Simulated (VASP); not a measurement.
# K7F8 (a cell with a defect) in VASP: a series of runs

Runs on K7F8 (a cell with a defect). Level: PBE. Tasks: single point.

Everything below comes from runs of VASP 6.6.1. Logs are shortened: lines on timing, memory, paths and dates and some standing lists are left out, and cuts for length are marked.

## Step 1: The cell of the first run

The cell holds a defect, 15 atoms: a = 7.664 Å, b = 7.664 Å, c = 7.664 Å, α = 60.00°, β = 60.00°, γ = 60.00°.

## Step 2: Single point, PBE

INCAR

```
SYSTEM = K7F8
  ALGO = Normal
  EDIFF = 1E-6
  ENCUT = 520
  GGA = PE
  GGA_COMPAT = .False.
  ISIF = 2
  ISMEAR = 0
  LASPH = .True.
  LCHARG = .False.
  LREAL = .False.
  LWAVE = .False.
  NBANDS = 72
  NELECT = 120.0
  NELM = 120
  PREC = Accurate
  SIGMA = 0.05
```

KPOINTS

```
k-points
0
Gamma
  4 4 4
  0 0 0
```

POSCAR

```
K7F8
1.0
    0.0000000000      5.4191884945     -5.4191884945
    5.4191884945      5.4191884945      0.0000000000
    5.4191884945      0.0000000000     -5.4191884945
K F
7 8
Direct
    0.4999999544     -0.2499999772      0.0000000000
    1.0396715312      0.4832197667     -0.0061110626
    0.9603284708      0.0167801877      0.0061110626
    0.4938888918      0.4832197667      0.5396715768
    0.5061110170      0.0167801877      0.4603285164
    1.0000000010      0.4862609047      0.5000000466
    1.0000000010      0.0137390497      0.5000000466
    0.1928826615      0.7500000238      0.3071172929
    0.2358497036      0.2499999772      0.2641502508
    0.7430082943      0.7328567744      0.2430083400
    0.7430082943      0.2811265933      0.2430083400
    0.2569917067      0.7671431810      0.7569916611
    0.2569916144      0.2188733611      0.7569917533
    0.8071172472      0.7500000238      0.6928828004
    0.7641502052      0.2499999772      0.7358498425
```

Potentials or basis: VASP PAW PBE potentials, release 64 (K_sv, F).

Started as:

```
> cat potpaw_PBE.64/K_sv/POTCAR potpaw_PBE.64/F/POTCAR > POTCAR
> mpirun -np 1 vasp_std > vasp.out
```

OUTCAR:

```text
SYSTEM = K7F8
   EDIFF = 1E-6
   ENCUT = 520
   GGA = PE
   ISIF = 2
   ISMEAR = 0
   LASPH = .True.
   LREAL = .False.
   NELECT = 120.0
   NELM = 120
   PREC = Accurate

 ion  position               nearest neighbor table
   1  0.500  0.750  0.000-  14 2.35   8 2.35   5 3.57   3 3.57   2 3.57   4 3.57
   2  0.040  0.483  0.994-   9 2.54  10 2.73  11 2.73  12 2.73  13 2.73   4 3.48   1 3.57   7 3.75
                             6 3.75
   3  0.960  0.017  0.006-  15 2.54  13 2.73  12 2.73  10 2.73  11 2.73   5 3.48   1 3.57   7 3.75
                             6 3.75
   4  0.494  0.483  0.540-  15 2.54  10 2.73  11 2.73  12 2.73  13 2.73   2 3.48   1 3.57   7 3.75
                             6 3.75
   5  0.506  0.017  0.460-   9 2.54  12 2.73  13 2.73  10 2.73  11 2.73   3 3.48   1 3.57   7 3.75
                             6 3.75
   6  0.000  0.486  0.500-   8 2.50  14 2.50  15 2.56   9 2.56  13 2.79  10 2.79   7 3.62   3 3.75
                             5 3.75   2 3.75   4 3.75
   7  0.000  0.014  0.500-  14 2.50   8 2.50   9 2.56  15 2.56  12 2.79  11 2.79   6 3.62   3 3.75
                             5 3.75   2 3.75   4 3.75
   8  0.193  0.750  0.307-   1 2.35   6 2.50   7 2.50
   9  0.236  0.250  0.264-   2 2.54   5 2.54   7 2.56   6 2.56
  10  0.743  0.733  0.243-   4 2.73   2 2.73   5 2.73   3 2.73   6 2.79
  11  0.743  0.281  0.243-   4 2.73   2 2.73   5 2.73   3 2.73   7 2.79
  12  0.257  0.767  0.757-   5 2.73   3 2.73   4 2.73   2 2.73   7 2.79
  13  0.257  0.219  0.757-   3 2.73   5 2.73   2 2.73   4 2.73   6 2.79
  14  0.807  0.750  0.693-   1 2.35   7 2.50   6 2.50
  15  0.764  0.250  0.736-   3 2.54   4 2.54   6 2.56   7 2.56

  LATTYP: Found a face centered cubic cell.
 ALAT       =    10.8383769890

  Lattice vectors:

 A1 = (   0.0000000000,   5.4191884945,  -5.4191884945)
 A2 = (   5.4191884945,   5.4191884945,   0.0000000000)
 A3 = (   5.4191884945,   0.0000000000,  -5.4191884945)

Analysis of symmetry for initial positions (statically):
=====================================================================
 Subroutine PRICEL returns:
 Original cell was already a primitive cell.

 Routine SETGRP: Setting up the symmetry group for a
 face centered cubic supercell.

 Subroutine GETGRP returns: Found  8 space group operations
 (whereof  2 operations were pure point group operations)
 out of a pool of 48 trial point group operations.

The static configuration has the point symmetry C_1h.
 The point group associated with its full space group is D_2h.

Analysis of symmetry for dynamics (positions and initial velocities):
=====================================================================
 Subroutine PRICEL returns:
 Original cell was already a primitive cell.

 Routine SETGRP: Setting up the symmetry group for a
 face centered cubic supercell.

 Subroutine GETGRP returns: Found  8 space group operations
 (whereof  2 operations were pure point group operations)
 out of a pool of 48 trial point group operations.

The dynamic configuration has the point symmetry C_1h.
 The point group associated with its full space group is D_2h.

 Subroutine INISYM returns: Found  8 space group operations
 (whereof  2 operations are pure point group operations),
 and found     1 'primitive' translations

----------------------------------------------------------------------------------------

                                     Primitive cell

  volume of cell :     318.2972

  direct lattice vectors                    reciprocal lattice vectors
     0.000000000  5.419188495 -5.419188495    -0.092264737  0.092264737 -0.092264737
     5.419188495  5.419188495  0.000000000     0.092264737  0.092264737  0.092264737
     5.419188495  0.000000000 -5.419188495     0.092264737 -0.092264737 -0.092264737

  length of vectors
     7.663889866  7.663889866  7.663889866     0.159807212  0.159807212  0.159807212

  position of ions in fractional coordinates (direct lattice)
     0.499999954  0.750000023  0.000000000
     0.039671531  0.483219767  0.993888937
     0.960328471  0.016780188  0.006111063
     0.493888892  0.483219767  0.539671577
     0.506111017  0.016780188  0.460328516
     0.000000001  0.486260905  0.500000047
     0.000000001  0.013739050  0.500000047
     0.192882662  0.750000024  0.307117293
     0.235849704  0.249999977  0.264150251
     0.743008294  0.732856774  0.243008340
     0.743008294  0.281126593  0.243008340
     0.256991707  0.767143181  0.756991661
     0.256991614  0.218873361  0.756991753
     0.807117247  0.750000024  0.692882800
     0.764150205  0.249999977  0.735849843

  ion indices of the primitive-cell ions
   primitive index   ion index
                 1           1
                 2           2
                 3           3
                 4           4
                 5           5
                 6           6
                 7           7
                 8           8
                 9           9
[... 84 lines left out ...]
  Fermi-wavevector in a.u.,A,eV,Ry     =   1.182654  2.234892 19.030063  1.398670
  Thomas-Fermi vector in A             =   2.318904
   LORBIT       =      0    0 simple, 1 ext, 2 COOP (PROOUT), +10 PAW based schemes
   GGA     = PE    functional components
   LHFCALC =     F    Hartree Fock is set to
   AEXX    =    0.0000 exact exchange contribution
   IVDW    =     0    specifies the selected vdW correction
   LEPSILON=     F    determine dielectric tensor
   LRPA    =     F    only Hartree local field effects (RPA)
 non-spin polarized calculation
 Gauss-broadening in eV      SIGMA  =   0.05
  energy-cutoff  :      520.00
  volume of cell :      318.30
 maximum number of plane-waves:      8616
 NGX is ok and might be reduce to    60

 number of electron     119.9999963 magnetization

 Free energy of the ion-electron system (eV)
  ---------------------------------------------------
  ext. energy  EPLUGINS =         0.00000000
  ---------------------------------------------------
  free energy    TOTEN  =       -62.21405096 eV

  energy without entropy =      -62.21405096  energy(sigma->0) =      -62.21405096

 E-fermi :  -2.6170     XC(G=0):  -7.8565

 val. band max:       -2.9318228535   @ k =  -0.2500   0.5000  -0.2500
 cond. band min:       2.4460726998   @ k =   0.0000   0.0000   0.0000
 fundamental gap:      5.3778955533
 Fermi energy:        -2.6170243757

 k-point     1 :       0.0000    0.0000    0.0000
  band No.  band energies     occupation
      1     -29.9566      2.00000
      2     -29.8207      2.00000
      3     -29.7963      2.00000
      4     -29.7829      2.00000
      5     -29.7683      2.00000
      6     -29.1516      2.00000
[... 64 lines left out ...]
     71       6.4557      0.00000
     72       6.5109      0.00000

 k-point     2 :       0.2500    0.0000    0.0000
  band No.  band energies     occupation
      1     -29.9557      2.00000
      2     -29.8178      2.00000
      3     -29.7989      2.00000
      4     -29.7818      2.00000
      5     -29.7702      2.00000
      6     -29.1522      2.00000
[... 64 lines left out ...]
     71       6.4109      0.00000
     72       6.5368      0.00000

 k-point     3 :       0.0000    0.2500    0.0000
  band No.  band energies     occupation
      1     -29.9561      2.00000
      2     -29.8175      2.00000
      3     -29.7996      2.00000
      4     -29.7808      2.00000
      5     -29.7704      2.00000
      6     -29.1470      2.00000
[... 1114 lines left out ...]
     71       6.3377      0.00000
     72       6.4447      0.00000

 k-point    18 :       0.2500   -0.2500    0.5000
  band No.  band energies     occupation
      1     -29.9549      2.00000
      2     -29.8136      2.00000
      3     -29.8021      2.00000
      4     -29.7821      2.00000
      5     -29.7710      2.00000
      6     -29.1482      2.00000
[... 64 lines left out ...]
     71       6.2439      0.00000
     72       6.4981      0.00000

------------------------ aborting loop because EDIFF is reached ----------------------------------------

  FORCE on cell =-STRESS in cart. coord.  units (eV):
  Direction    XX          YY          ZZ          XY          YZ          ZX
  --------------------------------------------------------------------------------------
  -------------------------------------------------------------------------------------
  Total        6.1992238      6.1992238      1.4583546     -2.4796975     -0.0000000      0.0000000
  in kB       31.2043491     31.2043491      7.3407589    -12.4817800     -0.0000000      0.0000000
  external PRESSURE =      23.2498190 kB  Pullay stress =       0.0000000 kB

 VOLUME and BASIS-vectors are now :
 -----------------------------------------------------------------------------
  energy-cutoff  :      520.00
  volume of cell :      318.30
      direct lattice vectors                 reciprocal lattice vectors
     0.000000000  5.419188495 -5.419188495    -0.092264737  0.092264737 -0.092264737
     5.419188495  5.419188495  0.000000000     0.092264737  0.092264737  0.092264737
     5.419188495  0.000000000 -5.419188495     0.092264737 -0.092264737 -0.092264737

 POSITION                                       TOTAL-FORCE (eV/Angst)
 -----------------------------------------------------------------------------------
      4.06439      6.77399     -2.70959        -0.000000     -0.000000     -0.000000
      8.00473      2.83365     -5.60106        -0.005077      0.005077      0.010062
      0.12405      5.29514     -5.23732         0.005077     -0.005077     -0.010062
      5.54324      5.29514     -5.60106         0.005077     -0.005077      0.010062
      2.58554      2.83365     -5.23732        -0.005077      0.005077     -0.010062
      5.34473      2.63514     -2.70959        -0.011238     -0.011238     -0.000000
      2.78405      0.07445     -2.70959         0.011238      0.011238     -0.000000
      5.72872      5.10966     -2.70959         0.008778     -0.008778     -0.000000
      2.78628      2.63291     -2.70959        -0.014121      0.014121     -0.000000
      5.28840      7.99799     -5.34341        -0.002734     -0.002734      0.003069
      2.84039      5.54998     -5.34341         0.002734      0.002734      0.003069
      8.25957      5.54998     -5.49497         0.002734      0.002734     -0.003069
      5.28840      2.57880     -5.49497        -0.002734     -0.002734     -0.003069
      7.81925      8.43831     -8.12878        -0.008778      0.008778     -0.000000
      5.34251      5.49587     -8.12878         0.014121     -0.014121     -0.000000
 -----------------------------------------------------------------------------------
    total drift:                               -0.004879      0.001775      0.000555

  FREE ENERGIE OF THE ION-ELECTRON SYSTEM (eV)
  ---------------------------------------------------
  free  energy   TOTEN  =       -62.2140509570 eV

  energy  without entropy=      -62.2140509570  energy(sigma->0) =      -62.21405096
```

Wall time 18 min (1 thread of Oxide Virtual Turin-like, shared host); peak memory 0.63 GiB.

Results:

| Item | Value |
| --- | --- |
| Free energy | -62.2141 eV |
| Largest force | 0.020 eV/Å |

Forces on the atoms (eV/Å):
```
K    0.000  0.000  0.000
K   -0.005  0.005  0.010
K    0.005 -0.005 -0.010
K    0.005 -0.005  0.010
K   -0.005  0.005 -0.010
K   -0.011 -0.011  0.000
K    0.011  0.011  0.000
F    0.009 -0.009  0.000
F   -0.014  0.014  0.000
F   -0.003 -0.003  0.003
F    0.003  0.003  0.003
F    0.003  0.003 -0.003
F   -0.003 -0.003 -0.003
F   -0.009  0.009  0.000
F    0.014 -0.014  0.000
```

Levels at points of the mesh, in eV from the Fermi level:
| k point | band 57 | band 58 | band 59 | band 60 | band 61 | band 62 | band 63 | band 64 |
| --- | --- | --- | --- | --- | --- | --- | --- | --- |
| (0.00, 0.00, 0.00) | -0.54 | -0.51 | -0.48 | -0.33 | 5.06 | 7.88 | 7.94 | 8.01 |
| (0.50, 0.00, 0.00) | -0.55 | -0.54 | -0.49 | -0.49 | 6.25 | 6.68 | 8.04 | 8.21 |
| (0.00, 0.50, 0.00) | -0.60 | -0.58 | -0.42 | -0.31 | 6.41 | 6.54 | 8.00 | 8.21 |
| (0.50, 0.50, 0.00) | -0.62 | -0.54 | -0.51 | -0.50 | 6.62 | 6.77 | 7.82 | 7.84 |
| (0.50, 0.00, 0.50) | -0.57 | -0.51 | -0.50 | -0.35 | 6.65 | 6.83 | 7.89 | 7.90 |

Caveat: the cell carries a net charge on a neutralising background, which shifts energy and pressure; the cell is charged against a uniform background, so pressure and absolute levels hang on convention.

## Step 3: Single point, PBE (atoms taken out, then relaxed in part)

INCAR

```
ALGO = Normal ; EDIFF = 1E-6
ENCUT = 520 ; GGA = PE
GGA_COMPAT = F ; ISIF = 2
ISMEAR = 0 ; LASPH = T
LCHARG = T ; LELF = T
LREAL = F ; LVHAR = T
LWAVE = F ; NBANDS = 72
NELECT = 120.0 ; NELM = 120
PREC = Accurate ; SIGMA = 0.05
```

KPOINTS

```
k-points
0
Gamma
  4 4 4
```

POSCAR

```
K7F8
1.0
    0.0000000000      5.4191884945     -5.4191884945
    5.4191884945      5.4191884945      0.0000000000
    5.4191884945      0.0000000000     -5.4191884945
K F
7 8
Direct
    0.5000000000     -0.2500000000      0.0000000000
    1.0400643000      0.4831471244     -0.0063585489
    0.9599357000      0.0168528756      0.0063585489
    0.4936414511      0.4831471244      0.5400643000
    0.5063585489      0.0168528756      0.4599357000
    1.0000000000      0.4859417204      0.5000000000
    1.0000000000      0.0140582796      0.5000000000
    0.1928852055      0.7500000000      0.3071147945
    0.2363083453      0.2500000000      0.2636916547
    0.7431274932      0.7324566930      0.2431274932
    0.7431274932      0.2812883206      0.2431274932
    0.2568725068      0.7675433070      0.7568725068
    0.2568725068      0.2187116794      0.7568725068
    0.8071147945      0.7500000000      0.6928852055
    0.7636916547      0.2500000000      0.7363083453
```

Potentials or basis: VASP PAW PBE potentials, release 64 (K_sv, F).

Started as:

```
> cat potpaw_PBE.64/K_sv/POTCAR potpaw_PBE.64/F/POTCAR > POTCAR
> mpirun -np 1 vasp_std > vasp.out
```

Wall time 20 min (1 thread of Oxide Virtual Turin-like, shared host); peak memory 0.62 GiB.

Results (log left out):

* Free energy: -62.2142 eV
* Largest force: 0.019 eV/Å

Forces in eV/Å, atoms in the order of the input:
```
K    0.000  0.000  0.000
K   -0.002  0.002  0.014
K    0.002 -0.002 -0.014
K    0.002 -0.002  0.014
K   -0.002  0.002 -0.014
K   -0.004 -0.004  0.000
K    0.004  0.004  0.000
F    0.014 -0.014  0.000
F   -0.011  0.011  0.000
F   -0.001 -0.001  0.003
F    0.001  0.001  0.003
F    0.001  0.001 -0.003
F   -0.001 -0.001 -0.003
F   -0.014  0.014  0.000
F    0.011 -0.011  0.000
```

Levels at points of the mesh, in eV from the Fermi level:
| k point | band 57 | band 58 | band 59 | band 60 | band 61 | band 62 | band 63 | band 64 |
| --- | --- | --- | --- | --- | --- | --- | --- | --- |
| (0.00, 0.00, 0.00) | -0.54 | -0.51 | -0.48 | -0.33 | 5.06 | 7.88 | 7.94 | 8.01 |
| (0.50, 0.00, 0.00) | -0.56 | -0.54 | -0.50 | -0.49 | 6.25 | 6.68 | 8.04 | 8.22 |
| (0.00, 0.50, 0.00) | -0.60 | -0.58 | -0.42 | -0.31 | 6.41 | 6.54 | 8.00 | 8.21 |
| (0.50, 0.50, 0.00) | -0.62 | -0.54 | -0.51 | -0.50 | 6.63 | 6.77 | 7.82 | 7.84 |
| (0.50, 0.00, 0.50) | -0.57 | -0.51 | -0.50 | -0.34 | 6.65 | 6.83 | 7.89 | 7.90 |

Caveat: the cell carries a net charge on a neutralising background, which shifts energy and pressure; the cell differs from its parent crystal (atoms taken out, then relaxed in part); the cell is charged against a uniform background, so pressure and absolute levels hang on convention.

## Step 4: Single point, PBE

INCAR

```
SYSTEM = K7F8
  PREC = Accurate
  ENCUT = 520
  EDIFF = 1E-6
  ISMEAR = 0
  SIGMA = 0.05
  LREAL = .FALSE.
  LASPH = .TRUE.
  NELM = 120
  ALGO = Normal
  ISIF = 2
  LWAVE = .FALSE.
  LCHARG = .TRUE.
  GGA = PE
  LELF = .TRUE.
  LVHAR = .TRUE.
  NBANDS = 72
  NELECT = 120.0
  GGA_COMPAT = .FALSE.
```

KPOINTS

```
Automatic mesh
0
G
  4 4 4
  0 0 0
```

POSCAR

```
K7F8
1.0
    0.0000000000      5.4191884945     -5.4191884945
    5.4191884945      5.4191884945      0.0000000000
    5.4191884945      0.0000000000     -5.4191884945
K F
7 8
Direct
    0.5000000000     -0.2500000000      0.0000000000
    1.0000000000      0.5000000000      0.0000000000
    1.0000000000      0.0000000000      0.0000000000
    0.5000000000      0.5000000000      0.5000000000
    0.5000000000      0.0000000000      0.5000000000
    1.0000000000      0.5000000000      0.5000000000
    1.0000000000      0.0000000000      0.5000000000
    0.2374921466      0.7500000046      0.2625078534
    0.2374921466      0.2499999954      0.2625078534
    0.7562539244      0.7437460756      0.2562539244
    0.7562539290      0.2437460710      0.2562539290
    0.2437460710      0.7562539290      0.7437460710
    0.2437460756      0.2562539244      0.7437460756
    0.7625078534      0.7500000046      0.7374921466
    0.7625078534      0.2499999954      0.7374921466
```

Started as:

```
> cat potpaw_PBE.64/K_sv/POTCAR potpaw_PBE.64/F/POTCAR > POTCAR
> mpirun -np 1 vasp_std > vasp.out
```

It took 20 min on 1 thread of Oxide Virtual Turin-like, shared host; peak memory 0.63 GiB.

It converged, with:

* Free energy: -60.5915 eV
* Largest force: 4.368 eV/Å

Forces in eV/Å, atoms in the order of the input:
```
K    0.000  0.000  0.000
K   -0.201  0.201 -0.531
K    0.201 -0.201  0.531
K    0.201 -0.201 -0.531
K   -0.201  0.201  0.531
K   -0.193 -0.193  0.000
K    0.193  0.193  0.000
F    3.088 -3.088  0.000
F    0.228 -0.228  0.000
F   -0.117 -0.117  0.047
F    0.117  0.117  0.047
F    0.117  0.117 -0.047
F   -0.117 -0.117 -0.047
F   -3.088  3.088  0.000
F   -0.228  0.228  0.000
```

Levels at points of the mesh, in eV from the Fermi level:
| k point | band 57 | band 58 | band 59 | band 60 | band 61 | band 62 | band 63 | band 64 |
| --- | --- | --- | --- | --- | --- | --- | --- | --- |
| (0.00, 0.00, 0.00) | -0.48 | -0.41 | -0.41 | -0.23 | 4.78 | 7.27 | 7.53 | 7.62 |
| (0.50, 0.00, 0.00) | -0.43 | -0.42 | -0.36 | -0.36 | 5.92 | 6.40 | 7.65 | 7.72 |
| (0.00, 0.50, 0.00) | -0.50 | -0.46 | -0.36 | -0.24 | 6.04 | 6.35 | 7.52 | 7.79 |
| (0.50, 0.50, 0.00) | -0.44 | -0.43 | -0.40 | -0.35 | 6.19 | 6.64 | 7.52 | 7.63 |
| (0.50, 0.00, 0.50) | -0.51 | -0.44 | -0.42 | -0.24 | 6.35 | 6.53 | 7.25 | 7.65 |

Caveat: the cell carries a net charge on a neutralising background, which shifts energy and pressure; the cell is charged against a uniform background, so pressure and absolute levels hang on convention.
